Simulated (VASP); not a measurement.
Crystal: NbC (Niobocarbide).

```
Nb C
1.0
     0.00000    2.20435    2.20435
     2.20435    0.00000    2.20435
     2.20435    2.20435    0.00000
Nb C
1 1
Cartesian
  0.0000 0.0000 0.0000
  2.2043 2.2043 2.2043
```

Base run:

```yaml
Program: VASP 6.6.1
Functional: PBE
Potentials_or_basis: VASP PAW PBE potentials, release 64 (Nb_sv, C)
Cutoff: 600 eV
k_mesh: 10 × 10 × 10
Occupations: fermi-dirac, width 0.05 eV
Spin: no spin polarisation
```

Its results: pressure 16.4 GPa.

Task: The run is repeated on the same cell with these changes: functional from PBE to LDA; potentials or basis from VASP PAW PBE potentials, release 64 (Nb_sv, C) to VASP PAW LDA potentials, release 64 (Nb_sv, C). What comes out?

Result: Pressure 4.1 GPa.

Time and hardware: of two timed runs behind this (inputs of 2 atoms), the shorter needed 11 s of wall time and the longer 21 s, on one MPI rank of Intel Xeon 6975P-C (Granite Rapids). The hosts were shared, so the times are rough.
